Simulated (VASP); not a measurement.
# BeSe3 (P-3m1) in VASP: single point with PBE

Aim: the single point of BeSe3 with PBE.

Program: VASP 6.6.1. These are calculated values, not measurements. Logs are shortened: lines on timing, memory, paths and dates and some standing lists are left out, and cuts for length are marked.

## (1) The cell of the first run

The structure is trigonal, space group P-3m1 (No. 164). The conventional cell has a = 7.109 Å, b = 7.109 Å, c = 5.005 Å, α = 90.00°, β = 90.00°, γ = 120.00°. Within 3.1 Å of Be (site symmetry 3m) lie 6 Se at 2.17 to 3.01 Å and 2 Be at 2.49 to 2.52 Å. Within 3.1 Å of Se (site symmetry m) lie 2 Be at 2.17 to 3.01 Å and 2 Se at 2.77 Å.

The cell was generated, and may not be a known phase.

## (2) Single point, PBE

The input, INCAR:

```
PREC = Accurate
ENCUT = 600
EDIFF = 1E-6
ISMEAR = 0
SIGMA = 0.2
LREAL = False
LASPH = True
NELM = 120
ALGO = Normal
ISIF = 2
LWAVE = False
LCHARG = False
GGA = PE
NBANDS = 30
GGA_COMPAT = False
```

The input, KPOINTS:

```
regular mesh
0
Gamma
  3 3 3
```

The input, POSCAR:

```
BeSe3
1.0
    7.1094496600      0.0000000000      0.0000000000
   -3.5547248300      6.1569640125      0.0000000000
    0.0000000000      0.0000000000      5.0051656719
Be Se
2 6
Direct
    0.0000000000      0.0000000000      0.2517082365
    0.0000000000      0.0000000000      0.7482917635
    0.8265066777      0.1734933223      0.6765376484
    0.8265066777      0.6530133553      0.6765376484
    0.3469866447      0.1734933223      0.6765376484
    0.1734933223      0.8265066777      0.3234623516
    0.6530133553      0.8265066777      0.3234623516
    0.1734933223      0.3469866447      0.3234623516
```

Potentials or basis: VASP PAW PBE potentials, release 64 (Be, Se).

Started as:

```console
$ cat potpaw_PBE.64/Be/POTCAR potpaw_PBE.64/Se/POTCAR > POTCAR
$ mpirun -np 1 vasp_std > vasp.out
```

OUTCAR:

```text
PREC = Accurate
   ENCUT = 600
   EDIFF = 1E-6
   ISMEAR = 0
   LREAL = False
   LASPH = True
   NELM = 120
   ISIF = 2
   GGA = PE

 ion  position               nearest neighbor table
   1  0.000  0.000  0.252-   6 2.17   7 2.17   8 2.17
   2  0.000  0.000  0.748-   3 2.17   5 2.17   4 2.17
   3  0.827  0.173  0.677-   2 2.17   8 2.77   7 2.77
   4  0.827  0.653  0.677-   2 2.17   6 2.77   7 2.77
   5  0.347  0.173  0.677-   2 2.17   6 2.77   8 2.77
   6  0.173  0.827  0.323-   1 2.17   4 2.77   5 2.77
   7  0.653  0.827  0.323-   1 2.17   3 2.77   4 2.77
   8  0.173  0.347  0.323-   1 2.17   3 2.77   5 2.77

  LATTYP: Found a hexagonal cell.
 ALAT       =     7.1094496600
 C/A-ratio  =     0.7040159100

  Lattice vectors:

 A1 = (   7.1094496600,   0.0000000000,   0.0000000000)
 A2 = (  -3.5547248300,   6.1569640125,   0.0000000000)
 A3 = (   0.0000000000,   0.0000000000,   5.0051656719)

Analysis of symmetry for initial positions (statically):
=====================================================================
 Subroutine PRICEL returns:
 Original cell was already a primitive cell.

 Routine SETGRP: Setting up the symmetry group for a
 hexagonal supercell.

 Subroutine GETGRP returns: Found 12 space group operations
 (whereof 12 operations were pure point group operations)
 out of a pool of 24 trial point group operations.

The static configuration has the point symmetry D_3d.

Analysis of symmetry for dynamics (positions and initial velocities):
=====================================================================
 Subroutine PRICEL returns:
 Original cell was already a primitive cell.

 Routine SETGRP: Setting up the symmetry group for a
 hexagonal supercell.

 Subroutine GETGRP returns: Found 12 space group operations
 (whereof 12 operations were pure point group operations)
 out of a pool of 24 trial point group operations.

The dynamic configuration has the point symmetry D_3d.

 Subroutine INISYM returns: Found 12 space group operations
 (whereof 12 operations are pure point group operations),
 and found     1 'primitive' translations

----------------------------------------------------------------------------------------

                                     Primitive cell

  volume of cell :     219.0892

  direct lattice vectors                    reciprocal lattice vectors
     7.109449660  0.000000000  0.000000000     0.140657864  0.081208855  0.000000000
    -3.554724830  6.156964012  0.000000000     0.000000000  0.162417711  0.000000000
     0.000000000  0.000000000  5.005165672     0.000000000  0.000000000  0.199793586

  length of vectors
     7.109449660  7.109449660  5.005165672     0.162417711  0.162417711  0.199793586

  position of ions in fractional coordinates (direct lattice)
     0.000000000  0.000000000  0.251708237
     0.000000000  0.000000000  0.748291763
     0.826506678  0.173493322  0.676537648
     0.826506678  0.653013355  0.676537648
     0.346986645  0.173493322  0.676537648
     0.173493322  0.826506678  0.323462352
     0.653013355  0.826506678  0.323462352
     0.173493322  0.346986645  0.323462352

  ion indices of the primitive-cell ions
   primitive index   ion index
                 1           1
                 2           2
                 3           3
                 4           4
                 5           5
                 6           6
                 7           7
                 8           8

----------------------------------------------------------------------------------------

 KPOINTS: regular mesh

Automatic generation of k-mesh.
 Grid dimensions read from file:
 generate k-points for:    3    3    3

 Generating k-lattice:

  Cartesian coordinates                     Fractional coordinates (reciprocal lattice)
     0.046885955  0.027069618  0.000000000     0.333333333  0.000000000  0.000000000
     0.000000000  0.054139237  0.000000000     0.000000000  0.333333333  0.000000000
     0.000000000  0.000000000  0.066597862     0.000000000  0.000000000  0.333333333

  Length of vectors
     0.054139237  0.054139237  0.066597862

  Shift w.r.t. Gamma in fractional coordinates (k-lattice)
     0.000000000  0.000000000  0.000000000

 Subroutine IBZKPT returns following result:
 ===========================================

 Found      7 irreducible k-points:

 Following reciprocal coordinates:
            Coordinates               Weight
  0.000000  0.000000  0.000000      1.000000
  0.333333  0.000000  0.000000      6.000000
  0.333333  0.333333  0.000000      2.000000
  0.000000  0.000000  0.333333      2.000000
  0.333333  0.000000  0.333333      6.000000
  0.000000  0.333333  0.333333      6.000000
  0.333333  0.333333  0.333333      4.000000
   k-points           NKPTS =      7   k-points in BZ     NKDIM =      7   number of bands    NBANDS=     30
   number of dos      NEDOS =    301   number of ions     NIONS =      8
   total plane-waves  NPLWV = 144000
   dimension x,y,z NGX =    60 NGY =   60 NGZ =   40
   dimension x,y,z NGXF=   120 NGYF=  120 NGZF=   80
   ions per type =               2   6
   NGX,Y,Z   is equivalent  to a cutoff of  14.03, 14.03, 13.29 a.u.
   NGXF,Y,Z  is equivalent  to a cutoff of  28.06, 28.06, 26.57 a.u.
 SYSTEM =  unknown system
   PREC   = accura    normal or accurate (medium, high low for compatibility)
   ISTART =      0    job   : 0-new  1-cont  2-samecut
   ICHARG =      2    charge: 1-file 2-atom 10-const
   ISPIN  =      1    spin polarized calculation?
   LNONCOLLINEAR =      F non collinear calculations
   LSORBIT =      F    spin-orbit coupling
   LASPH  =      T    aspherical Exc in radial PAW
   ENCUT  =  600.0 eV  44.10 Ry    6.64 a.u.  14.20 14.20 10.00*2*pi/ulx,y,z
   NELM   =    120;   NELMIN=  2; NELMDL= -5     # of ELM steps
   EDIFF  = 0.1E-05   stopping-criterion for ELM
   LREAL  =      F    real-space projection
   EDIFFG = 0.1E-04   stopping-criterion for IOM
   NSW    =      0    number of steps for IOM
   IBRION =     -1    ionic relax: 0-MD 1-quasi-New 2-CG
   NFREE  =      0    steps in history (QN), initial steepest desc. (CG)
   ISIF   =      2    stress and relaxation
   ISYM   =      2    0-nonsym 1-usesym 2-fastsym
   POTIM  = 0.5000    time-step for ionic-motion
   TEBEG  =    0.0;   TEEND  =   0.0 temperature during run
   PSTRESS=    0.0 pullay stress
   NELECT =      40.0000    total number of electrons
   NUPDOWN=      -1.0000    fix difference up-down
   EMIN   =  10.00;   EMAX   =-10.00  energy-range for DOS
   EFERMI =   0.00;   METHOD = LEGACY
   ISMEAR =     0;   SIGMA  =   0.20  broadening in eV -4-tet -1-fermi 0-gaus
   EFERMI_NEDOS =   21; number of points for ismear=-14 and -15
   IALGO  =     38    algorithm
   IMIX   =      4    mixing-type and parameters
     AMIX     =   0.40;   BMIX     =  1.00
     AMIX_MAG =   1.60;   BMIX_MAG =  1.00
  volume/ion in A,a.u.               =      27.39       184.81
  Fermi-wavevector in a.u.,A,eV,Ry     =   0.928726  1.755038 11.735471  0.862533
  Thomas-Fermi vector in A             =   2.054934
   LORBIT       =      0    0 simple, 1 ext, 2 COOP (PROOUT), +10 PAW based schemes
   GGA     = PE    functional components
   LHFCALC =     F    Hartree Fock is set to
   AEXX    =    0.0000 exact exchange contribution
   IVDW    =     0    specifies the selected vdW correction
   LEPSILON=     F    determine dielectric tensor
   LRPA    =     F    only Hartree local field effects (RPA)
 non-spin polarized calculation
 Gauss-broadening in eV      SIGMA  =   0.20
  energy-cutoff  :      600.00
  volume of cell :      219.09
 maximum number of plane-waves:      7344
 NGX is ok and might be reduce to    60

 number of electron      39.9999997 magnetization

 Free energy of the ion-electron system (eV)
  ---------------------------------------------------
  ext. energy  EPLUGINS =         0.00000000
  ---------------------------------------------------
  free energy    TOTEN  =       -26.39776379 eV

  energy without entropy =      -26.23675351  energy(sigma->0) =      -26.31725865

 E-fermi :   1.7780     XC(G=0):  -8.0558

 val. band max:        1.7649733384   @ k =   0.0000   0.0000   0.3333
 cond. band min:       1.7955989086   @ k =   0.3333   0.0000   0.3333
 fundamental gap:      0.0306255702
 Fermi energy:         1.7779519706

 k-point     1 :       0.0000    0.0000    0.0000
  band No.  band energies     occupation
      1     -13.0702      2.00000
      2     -11.7312      2.00000
      3     -11.7312      2.00000
      4     -10.3194      2.00000
      5     -10.3194      2.00000
      6     -10.2548      2.00000
[... 22 lines left out ...]
     29       6.7193      0.00000
     30       6.9640      0.00000

 k-point     2 :       0.3333    0.0000    0.0000
  band No.  band energies     occupation
      1     -12.9210      2.00000
      2     -11.9828      2.00000
      3     -11.7702      2.00000
      4     -10.5917      2.00000
      5     -10.2560      2.00000
      6      -9.9276      2.00000
[... 22 lines left out ...]
     29       7.3839      0.00000
     30       7.8863      0.00000

 k-point     3 :       0.3333    0.3333    0.0000
  band No.  band energies     occupation
      1     -12.8192      2.00000
      2     -11.9792      2.00000
      3     -11.9792      2.00000
      4     -10.4268      2.00000
      5     -10.4268      2.00000
      6      -9.8297      2.00000
[... 22 lines left out ...]
     29       7.6227      0.00000
     30       7.6227      0.00000

 k-point     4 :       0.0000    0.0000    0.3333
  band No.  band energies     occupation
      1     -12.9271      2.00000
      2     -11.6329      2.00000
      3     -11.6329      2.00000
      4     -10.5465      2.00000
      5     -10.3969      2.00000
      6     -10.3969      2.00000
[... 22 lines left out ...]
     29       6.9884      0.00000
     30       8.1865      0.00000

 k-point     5 :       0.3333    0.0000    0.3333
  band No.  band energies     occupation
      1     -12.7780      2.00000
      2     -11.8813      2.00000
      3     -11.6675      2.00000
      4     -10.6937      2.00000
      5     -10.3500      2.00000
      6     -10.2217      2.00000
[... 22 lines left out ...]
     29       7.7810      0.00000
     30       8.0106      0.00000

 k-point     6 :       0.0000    0.3333    0.3333
  band No.  band energies     occupation
      1     -12.7781      2.00000
      2     -11.8804      2.00000
      3     -11.6684      2.00000
      4     -10.6943      2.00000
      5     -10.3481      2.00000
      6     -10.2228      2.00000
[... 22 lines left out ...]
     29       7.8786      0.00000
     30       8.1129      0.00000

 k-point     7 :       0.3333    0.3333    0.3333
  band No.  band energies     occupation
      1     -12.6748      2.00000
      2     -11.8782      2.00000
      3     -11.8782      2.00000
      4     -10.5185      2.00000
      5     -10.5185      2.00000
      6     -10.1534      2.00000
[... 22 lines left out ...]
     29       8.1951      0.00000
     30       8.1951      0.00000

------------------------ aborting loop because EDIFF is reached ----------------------------------------

  FORCE on cell =-STRESS in cart. coord.  units (eV):
  Direction    XX          YY          ZZ          XY          YZ          ZX
  --------------------------------------------------------------------------------------
  -------------------------------------------------------------------------------------
  Total       -0.0029604     -0.0029604     -0.0184572      0.0000000     -0.0000000     -0.0000000
  in kB       -0.0216493     -0.0216493     -0.1349756      0.0000000     -0.0000000     -0.0000000
  external PRESSURE =      -0.0594247 kB  Pullay stress =       0.0000000 kB

 VOLUME and BASIS-vectors are now :
 -----------------------------------------------------------------------------
  energy-cutoff  :      600.00
  volume of cell :      219.09
      direct lattice vectors                 reciprocal lattice vectors
     7.109449660  0.000000000  0.000000000     0.140657864  0.081208855  0.000000000
    -3.554724830  6.156964012  0.000000000     0.000000000  0.162417711  0.000000000
     0.000000000  0.000000000  5.005165672     0.000000000  0.000000000  0.199793586

 POSITION                                       TOTAL-FORCE (eV/Angst)
 -----------------------------------------------------------------------------------
      0.00000      0.00000      1.25984         0.000000      0.000000     -0.042936
      0.00000      0.00000      3.74532         0.000000      0.000000      0.042936
      5.25929      1.06819      3.38618         0.012344     -0.007127      0.028345
      3.55472      4.02058      3.38618        -0.000000      0.014254      0.028345
      1.85016      1.06819      3.38618        -0.012344     -0.007127      0.028345
     -1.70456      5.08877      1.61898        -0.012344      0.007127     -0.028345
      1.70456      5.08877      1.61898         0.012344      0.007127     -0.028345
     -0.00000      2.13638      1.61898         0.000000     -0.014254     -0.028345
 -----------------------------------------------------------------------------------
    total drift:                                0.000000      0.000000      0.000000

  FREE ENERGIE OF THE ION-ELECTRON SYSTEM (eV)
  ---------------------------------------------------
  free  energy   TOTEN  =       -26.3977637902 eV

  energy  without entropy=      -26.2367535105  energy(sigma->0) =      -26.31725865
```

It took 51 s on 1 thread of Intel Xeon (Emerald Rapids), shared host; peak memory 0.38 GiB.

What came out:

```
Free energy            : -26.3978 eV
Pressure               : 0.0 GPa
Largest force          : 0.043 eV/Å
Band gap on the k mesh : zero (bands 20 and 21 overlap by 0.11 eV)
```

Forces in eV/Å, atoms in the order of the input:
```
Be   0.000  0.000 -0.043
Be   0.000  0.000  0.043
Se   0.012 -0.007  0.028
Se   0.000  0.014  0.028
Se  -0.012 -0.007  0.028
Se  -0.012  0.007 -0.028
Se   0.012  0.007 -0.028
Se   0.000 -0.014 -0.028
```

Caveat: the k points lie up to 0.42 Å⁻¹ apart; semilocal functionals underestimate gaps, and a narrow one can read as zero.

The gap in the log of VASP goes by the Fermi energy; the results here count the filled bands.